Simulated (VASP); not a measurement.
# Zn (Im-3m) in VASP: a series of runs

Runs on Zn. Level: LDA. Tasks: single point, relaxation of cell and atoms.

Program: VASP 6.6.1. These are calculated values, not measurements. Logs are shortened: lines on timing, memory, paths and dates and some standing lists are left out, and cuts for length are marked.

### 1 The cell of the first run

The structure is cubic, space group Im-3m (No. 229). Conventional cell: a = 2.998 Å, b = 2.998 Å, c = 2.998 Å, α = 90.00°, β = 90.00°, γ = 90.00°. Zn (site symmetry m-3m) has 14 Zn at 2.60 to 3.00 Å within 3.4 Å.

This isn't the form of Zn at room conditions, which is hcp.

### 2 Single point, LDA

File INCAR:

```
SYSTEM = Zn
PREC = Accurate ; ENCUT = 500
EDIFF = 1E-6 ; ISMEAR = 0
SIGMA = 0.1 ; LREAL = .FALSE.
LASPH = .TRUE. ; NELM = 120
ALGO = Normal ; ISIF = 2
LWAVE = .FALSE. ; LCHARG = .TRUE.
LELF = .TRUE. ; LVHAR = .TRUE.
NBANDS = 12 ; GGA_COMPAT = .FALSE.
```

File KPOINTS:

```
Automatic mesh
0
G
  8 8 8
  0 0 0
```

File POSCAR:

```
Zn
1.0
   -1.4989119690      1.4989119690      1.4989119690
    1.4989119690     -1.4989119690      1.4989119690
    1.4989119690      1.4989119690     -1.4989119690
Zn
1
Direct
    0.0000000000      0.0000000000      0.0000000000
```

Potentials or basis: VASP PAW LDA potentials, release 64 (Zn).

Started as:

```sh
$ cat potpaw_LDA.64/Zn/POTCAR > POTCAR
$ mpirun -np 1 vasp_std > vasp.out
```

OUTCAR:

```text
SYSTEM = Zn
   PREC = Accurate
   ENCUT = 500
   EDIFF = 1E-6
   ISMEAR = 0
   LREAL = .FALSE.
   LASPH = .TRUE.
   NELM = 120
   ISIF = 2

 ion  position               nearest neighbor table
   1  0.000  0.000  0.000-

  LATTYP: Found a body centered cubic cell.
 ALAT       =     2.9978239380

  Lattice vectors:

 A1 = (  -1.4989119690,   1.4989119690,   1.4989119690)
 A2 = (   1.4989119690,  -1.4989119690,   1.4989119690)
 A3 = (   1.4989119690,   1.4989119690,  -1.4989119690)

Analysis of symmetry for initial positions (statically):
=====================================================================
 Subroutine PRICEL returns:
 Original cell was already a primitive cell.

 Routine SETGRP: Setting up the symmetry group for a
 body centered cubic supercell.

 Subroutine GETGRP returns: Found 48 space group operations
 (whereof 48 operations were pure point group operations)
 out of a pool of 48 trial point group operations.

The static configuration has the point symmetry O_h .

Analysis of symmetry for dynamics (positions and initial velocities):
=====================================================================
 Subroutine PRICEL returns:
 Original cell was already a primitive cell.

 Routine SETGRP: Setting up the symmetry group for a
 body centered cubic supercell.

 Subroutine GETGRP returns: Found 48 space group operations
 (whereof 48 operations were pure point group operations)
 out of a pool of 48 trial point group operations.

The dynamic configuration has the point symmetry O_h .

 Subroutine INISYM returns: Found 48 space group operations
 (whereof 48 operations are pure point group operations),
 and found     1 'primitive' translations

----------------------------------------------------------------------------------------

                                     Primitive cell

  volume of cell :      13.4706

  direct lattice vectors                    reciprocal lattice vectors
    -1.498911969  1.498911969  1.498911969     0.000000000  0.333575294  0.333575294
     1.498911969 -1.498911969  1.498911969     0.333575294  0.000000000  0.333575294
     1.498911969  1.498911969 -1.498911969     0.333575294  0.333575294  0.000000000

  length of vectors
     2.596191686  2.596191686  2.596191686     0.471746704  0.471746704  0.471746704

  position of ions in fractional coordinates (direct lattice)
     0.000000000  0.000000000  0.000000000

  ion indices of the primitive-cell ions
   primitive index   ion index
                 1           1

----------------------------------------------------------------------------------------

 KPOINTS: Automatic mesh

Automatic generation of k-mesh.
 Grid dimensions read from file:
 generate k-points for:    8    8    8

 Generating k-lattice:

  Cartesian coordinates                     Fractional coordinates (reciprocal lattice)
     0.000000000  0.041696912  0.041696912     0.125000000  0.000000000  0.000000000
     0.041696912  0.000000000  0.041696912     0.000000000  0.125000000  0.000000000
     0.041696912  0.041696912  0.000000000     0.000000000  0.000000000  0.125000000

  Length of vectors
     0.058968338  0.058968338  0.058968338

  Shift w.r.t. Gamma in fractional coordinates (k-lattice)
     0.000000000  0.000000000  0.000000000

 Subroutine IBZKPT returns following result:
 ===========================================

 Found     29 irreducible k-points:

 Following reciprocal coordinates:
            Coordinates               Weight
  0.000000  0.000000  0.000000      1.000000
  0.125000  0.000000  0.000000     12.000000
  0.250000  0.000000  0.000000     12.000000
  0.375000  0.000000  0.000000     12.000000
  0.500000  0.000000  0.000000      6.000000
  0.125000  0.125000  0.000000     24.000000
[... 16 lines left out ...]
 -0.250000  0.250000  0.250000      6.000000
 -0.375000  0.375000  0.250000     24.000000
 [... further k-points ...]
   k-points           NKPTS =     29   k-points in BZ     NKDIM =     29   number of bands    NBANDS=     12
   number of dos      NEDOS =    301   number of ions     NIONS =      1
   total plane-waves  NPLWV =   8000
   dimension x,y,z NGX =    20 NGY =   20 NGZ =   20
   dimension x,y,z NGXF=    40 NGYF=   40 NGZF=   40
   ions per type =               1
   NGX,Y,Z   is equivalent  to a cutoff of  12.81, 12.81, 12.81 a.u.
   NGXF,Y,Z  is equivalent  to a cutoff of  25.61, 25.61, 25.61 a.u.
 SYSTEM =  Zn
   PREC   = accura    normal or accurate (medium, high low for compatibility)
   ISTART =      0    job   : 0-new  1-cont  2-samecut
   ICHARG =      2    charge: 1-file 2-atom 10-const
   ISPIN  =      1    spin polarized calculation?
   LNONCOLLINEAR =      F non collinear calculations
   LSORBIT =      F    spin-orbit coupling
   LASPH  =      T    aspherical Exc in radial PAW
   ENCUT  =  500.0 eV  36.75 Ry    6.06 a.u.   4.73  4.73  4.73*2*pi/ulx,y,z
   NELM   =    120;   NELMIN=  2; NELMDL= -5     # of ELM steps
   EDIFF  = 0.1E-05   stopping-criterion for ELM
   LREAL  =      F    real-space projection
   EDIFFG = 0.1E-04   stopping-criterion for IOM
   NSW    =      0    number of steps for IOM
   IBRION =     -1    ionic relax: 0-MD 1-quasi-New 2-CG
   NFREE  =      0    steps in history (QN), initial steepest desc. (CG)
   ISIF   =      2    stress and relaxation
   ISYM   =      2    0-nonsym 1-usesym 2-fastsym
   POTIM  = 0.5000    time-step for ionic-motion
   TEBEG  =    0.0;   TEEND  =   0.0 temperature during run
   PSTRESS=    0.0 pullay stress
   NELECT =      12.0000    total number of electrons
   NUPDOWN=      -1.0000    fix difference up-down
   EMIN   =  10.00;   EMAX   =-10.00  energy-range for DOS
   EFERMI =   0.00;   METHOD = LEGACY
   ISMEAR =     0;   SIGMA  =   0.10  broadening in eV -4-tet -1-fermi 0-gaus
   EFERMI_NEDOS =   21; number of points for ismear=-14 and -15
   IALGO  =     38    algorithm
   IMIX   =      4    mixing-type and parameters
     AMIX     =   0.40;   BMIX     =  1.00
     AMIX_MAG =   1.60;   BMIX_MAG =  1.00
  volume/ion in A,a.u.               =      13.47        90.90
  Fermi-wavevector in a.u.,A,eV,Ry     =   1.575212  2.976720 33.760056  2.481294
  Thomas-Fermi vector in A             =   2.676230
   LORBIT       =      0    0 simple, 1 ext, 2 COOP (PROOUT), +10 PAW based schemes
   GGA     = CA    functional components
   LHFCALC =     F    Hartree Fock is set to
   AEXX    =    0.0000 exact exchange contribution
   IVDW    =     0    specifies the selected vdW correction
   LEPSILON=     F    determine dielectric tensor
   LRPA    =     F    only Hartree local field effects (RPA)
 non-spin polarized calculation
 Gauss-broadening in eV      SIGMA  =   0.10
  energy-cutoff  :      500.00
  volume of cell :       13.47
 maximum number of plane-waves:       370
   NGX =  9   NGY =  9   NGZ =  9

 number of electron      11.9999999 magnetization

 Free energy of the ion-electron system (eV)
  ---------------------------------------------------
  ext. energy  EPLUGINS =         0.00000000
  ---------------------------------------------------
  free energy    TOTEN  =        -1.77464268 eV

  energy without entropy =       -1.77333464  energy(sigma->0) =       -1.77398866

 E-fermi :   3.7821     XC(G=0): -12.5643

 val. band max:        3.5684518472   @ k =   0.5000   0.5000   0.2500
 cond. band min:       3.7967160319   @ k =   0.3750   0.1250   0.1250
 fundamental gap:      0.2282641847
 Fermi energy:         3.7820648119

 k-point     1 :       0.0000    0.0000    0.0000
  band No.  band energies     occupation
      1      -7.5866      2.00000
      2      -4.3669      2.00000
      3      -4.3669      2.00000
      4      -4.3669      2.00000
      5      -3.7254      2.00000
      6      -3.7254      2.00000
      7      25.0233      0.00000
      8      25.0233      0.00000
      9      25.0233      0.00000
     10      25.9765      0.00000
     11      25.9765      0.00000
     12      25.9765      0.00000

 k-point     2 :       0.1250    0.0000    0.0000
  band No.  band energies     occupation
      1      -7.0519      2.00000
      2      -4.4248      2.00000
      3      -4.3540      2.00000
      4      -4.2241      2.00000
      5      -3.7741      2.00000
      6      -3.7214      2.00000
      7      19.3408      0.00000
      8      22.1705      0.00000
      9      22.6666      0.00000
     10      23.8927      0.00000
     11      24.4858      0.00000
     12      26.2637      0.00000

 k-point     3 :       0.2500    0.0000    0.0000
  band No.  band energies     occupation
      1      -5.7158      2.00000
      2      -4.5634      2.00000
      3      -4.1185      2.00000
      4      -3.8625      2.00000
      5      -3.8170      2.00000
      6      -3.7082      2.00000
      7      12.7287      0.00000
      8      19.0528      0.00000
      9      19.8980      0.00000
     10      21.9466      0.00000
     11      23.2818      0.00000
     12      28.0970      0.00000

 k-point     4 :       0.3750    0.0000    0.0000
  band No.  band energies     occupation
      1      -5.2025      2.00000
      2      -4.7003      2.00000
      3      -3.7850      2.00000
      4      -3.6901      2.00000
      5      -3.4732      2.00000
      6      -2.0702      2.00000
      7       6.9775      0.00000
      8      16.9681      0.00000
      9      18.1331      0.00000
     10      20.8142      0.00000
     11      22.6079      0.00000
     12      31.0502      0.00000

 k-point     5 :       0.5000    0.0000    0.0000
  band No.  band energies     occupation
      1      -5.2219      2.00000
      2      -4.7566      2.00000
      3      -3.7596      2.00000
      4      -3.6811      2.00000
      5      -3.3025      2.00000
      6       0.7027      2.00000
      7       3.1301      2.00000
      8      16.2289      0.00000
      9      17.5293      0.00000
     10      20.4460      0.00000
     11      22.4051      0.00000
     12      33.7208      0.00000
[... 228 lines left out ...]
      1      -4.5644      2.00000
      2      -4.5356      2.00000
      3      -4.5356      2.00000
      4      -3.6092      2.00000
      5      -3.6092      2.00000
      6       4.9390      0.00000
      7       4.9390      0.00000
      8       5.5988      0.00000
      9      20.1006      0.00000
     10      22.0981      0.00000
     11      22.0981      0.00000
     12      25.3547      0.00000

 k-point    22 :       0.2500    0.2500    0.2500
  band No.  band energies     occupation
      1      -4.5399      2.00000
      2      -4.5399      2.00000
      3      -4.5399      2.00000
      4      -3.6702      2.00000
      5      -3.6702      2.00000
      6       6.2996      0.00000
      7       6.2996      0.00000
      8       6.2996      0.00000
      9       6.3697      0.00000
     10      38.0502      0.00000
     11      38.0511      0.00000
     12      38.0545      0.00000

 k-point    23 :      -0.2500    0.2500    0.2500
  band No.  band energies     occupation
      1      -4.7133      2.00000
      2      -4.3721      2.00000
      3      -4.1214      2.00000
      4      -4.1214      2.00000
      5      -3.8804      2.00000
      6      -2.2773      2.00000
      7      13.5993      0.00000
      8      13.5993      0.00000
      9      15.9041      0.00000
     10      16.2040      0.00000
     11      30.6015      0.00000
     12      30.6015      0.00000

 k-point    24 :      -0.3750    0.3750    0.2500
  band No.  band energies     occupation
      1      -4.7222      2.00000
      2      -4.5627      2.00000
      3      -4.1162      2.00000
      4      -3.9226      2.00000
      5      -3.5391      2.00000
      6       0.2315      2.00000
      7       8.7981      0.00000
      8      11.7015      0.00000
      9      14.8128      0.00000
     10      17.7183      0.00000
     11      25.8332      0.00000
     12      29.4047      0.00000

 [... further k-points ...]

------------------------ aborting loop because EDIFF is reached ----------------------------------------

  FORCE on cell =-STRESS in cart. coord.  units (eV):
  Direction    XX          YY          ZZ          XY          YZ          ZX
  --------------------------------------------------------------------------------------
  -------------------------------------------------------------------------------------
  Total        0.0585982      0.0585982      0.0585982     -0.0000000     -0.0000000      0.0000000
  in kB        6.9695735      6.9695735      6.9695735     -0.0000000     -0.0000000      0.0000000
  external PRESSURE =       6.9695735 kB  Pullay stress =       0.0000000 kB

 VOLUME and BASIS-vectors are now :
 -----------------------------------------------------------------------------
  energy-cutoff  :      500.00
  volume of cell :       13.47
      direct lattice vectors                 reciprocal lattice vectors
    -1.498911969  1.498911969  1.498911969     0.000000000  0.333575294  0.333575294
     1.498911969 -1.498911969  1.498911969     0.333575294  0.000000000  0.333575294
     1.498911969  1.498911969 -1.498911969     0.333575294  0.333575294  0.000000000

 POSITION                                       TOTAL-FORCE (eV/Angst)
 -----------------------------------------------------------------------------------
      0.00000      0.00000      0.00000         0.000000      0.000000     -0.000000
 -----------------------------------------------------------------------------------
    total drift:                                0.000000     -0.000000      0.000000

  FREE ENERGIE OF THE ION-ELECTRON SYSTEM (eV)
  ---------------------------------------------------
  free  energy   TOTEN  =        -1.7746426800 eV

  energy  without entropy=       -1.7733346371  energy(sigma->0) =       -1.77398866
```

It took 4 s on 1 thread of Intel Xeon 8481C, shared host; peak memory 0.11 GiB.

What came out:

```yaml
Free_energy: -1.7746 eV
Pressure: 0.7 GPa
Band_gap_on_the_k_mesh: zero (bands 6 and 7 overlap by 5.15 eV)
```

Caveat: the k points lie up to 0.37 Å⁻¹ apart, too coarse for converged energies and pressures of a metal.

### 3 Relaxation of cell and atoms, LDA

This run uses another cell than the first one, of 15.45 Å³/atom.

File INCAR:

```
SYSTEM = Zn
PREC = Accurate ; ENCUT = 500
EDIFF = 1E-7 ; ISMEAR = 0
SIGMA = 0.1 ; LREAL = .False.
LASPH = .True. ; NELM = 120
ALGO = Normal ; ISIF = 3
LWAVE = .False. ; LCHARG = .False.
IBRION = 2 ; NSW = 100
EDIFFG = -0.05 ; GGA_COMPAT = .False.
NELMIN = 4
```

File KPOINTS:

```
Automatic mesh
0
Gamma
  8 8 8
  0 0 0
```

File POSCAR:

```
Zn
1.0
   -1.5690370000      1.5690370000      1.5690370000
    1.5690370000     -1.5690370000      1.5690370000
    1.5690370000      1.5690370000     -1.5690370000
Zn
1
Direct
    0.0000000000      0.0000000000      0.0000000000
```

Potentials or basis: VASP PAW LDA potentials, release 64 (Zn).

Started as:

```sh
$ cat potpaw_LDA.64/Zn/POTCAR > POTCAR
$ mpirun -np 1 vasp_std > vasp.out
```

Run time: 14 s. Hardware: 1 thread of AMD EPYC (Zen 3), shared host; peak memory 0.09 GiB.

Results (log left out):

```yaml
Free_energy: -1.7749 eV
Relaxed_volume: 13.51 Å³/atom
Relaxed_cell: a = 2.598 Å, b = 2.598 Å, c = 2.598 Å, α = 109.47°, β = 109.47°, γ = 109.47°
Space_group_after_relaxing_to_0.1_Å: Im-3m (No. 229)
Energy_gained_by_relaxing: 60.1 meV/atom
Ionic_steps: 3
Pressure_after_relaxing: 0.3 GPa
Band_gap_on_the_k_mesh: zero (bands 6 and 7 overlap by 5.16 eV)
```

The path:
| step | energy change (eV) | largest force (eV/Å) | pressure (GPa) | volume (Å³) |
| --- | --- | --- | --- | --- |
| 1 | 0.0000 | 0.0000 | -8.87 | 15.45 |
| 2 | -0.0600 | 0.0000 | -0.72 | 13.62 |
| 3 | -0.0601 | 0.0000 | 0.33 | 13.51 |

Final structure:
```xyz
1
Lattice="-1.5002 1.5002 1.5002 1.5002 -1.5002 1.5002 1.5002 1.5002 -1.5002" Properties=species:S:1:pos:R:3 pbc="T T T"
Zn    0.0000    0.0000    0.0000
```

Levels at points of the mesh, in eV from the Fermi level:
| k point | band 3 | band 4 | band 5 | band 6 | band 7 | band 8 | band 9 | band 10 |
| --- | --- | --- | --- | --- | --- | --- | --- | --- |
| (0.00, 0.00, 0.00) | -8.13 | -8.13 | -7.50 | -7.50 | 21.20 | 21.20 | 21.20 | 22.18 |
| (0.50, 0.00, 0.00) | -7.53 | -7.45 | -7.07 | -3.06 | -0.65 | 12.43 | 13.73 | 16.65 |
| (0.50, 0.50, 0.50) | -7.18 | -7.18 | -7.18 | 4.50 | 4.50 | 4.50 | 9.09 | 9.35 |

### 4 Relaxation of cell and atoms, LDA

File INCAR:

```
SYSTEM = Zn
ALGO = Normal
EDIFF = 1E-7
EDIFFG = -0.005
ENCUT = 500
GGA_COMPAT = .False.
IBRION = 2
ISIF = 3
ISMEAR = 0
LASPH = .True.
LCHARG = .False.
LREAL = .False.
LWAVE = .False.
NELM = 120
NELMIN = 4
NSW = 100
PREC = Accurate
SIGMA = 0.1
```

File KPOINTS:

```
k-points
0
Gamma
  20 20 20
  0 0 0
```

File POSCAR:

```
Zn
1.0
   -1.4989119690      1.4989119690      1.4989119690
    1.4989119690     -1.4989119690      1.4989119690
    1.4989119690      1.4989119690     -1.4989119690
Zn
1
Direct
    0.0000000000      0.0000000000      0.0000000000
```

Started as:

```sh
$ cat potpaw_LDA.64/Zn/POTCAR > POTCAR
$ mpirun -np 1 vasp_std > vasp.out
```

Wall time 40 s (1 thread of Intel Xeon 8481C, shared host); peak memory 0.15 GiB.

Results (log left out):

```yaml
Free_energy: -1.7784 eV
Relaxed_volume: 13.74 Å³/atom
Relaxed_cell: a = 2.614 Å, b = 2.614 Å, c = 2.614 Å, α = 109.47°, β = 109.47°, γ = 109.47°
Space_group_after_relaxing_to_0.1_Å: Im-3m (No. 229)
Energy_gained_by_relaxing: 1.6 meV/atom
Ionic_steps: 3
Pressure_after_relaxing: 0.0 GPa
Band_gap_on_the_k_mesh: zero (bands 6 and 7 overlap by 5.16 eV)
```

The path:
```
step  energy change (eV)  largest force (eV/Å)  pressure (GPa)  volume (Å³)
   1              0.0000                0.0000            1.98        13.47
   2             -0.0016                0.0000           -0.37        13.80
   3             -0.0016                0.0000            0.00        13.74
```

Final structure:
```
Zn
1.0
    -1.50894    1.50894    1.50894
     1.50894   -1.50894    1.50894
     1.50894    1.50894   -1.50894
Zn
1
Direct
  0.00000 0.00000 0.00000
```

Levels at points of the mesh, in eV from the Fermi level:
| k point | band 3 | band 4 | band 5 | band 6 | band 7 | band 8 | band 9 | band 10 |
| --- | --- | --- | --- | --- | --- | --- | --- | --- |
| (0.00, 0.00, 0.00) | -8.30 | -8.30 | -7.68 | -7.68 | 20.63 | 20.63 | 20.63 | 21.77 |
| (0.50, 0.00, 0.00) | -7.72 | -7.64 | -7.28 | -3.23 | -0.93 | 12.02 | 13.36 | 16.24 |
| (0.50, 0.50, 0.50) | -7.37 | -7.37 | -7.37 | 4.22 | 4.22 | 4.22 | 8.61 | 9.02 |

[end of part 1 of 2]

The gap in the log of VASP goes by the Fermi energy; the results here count the filled bands.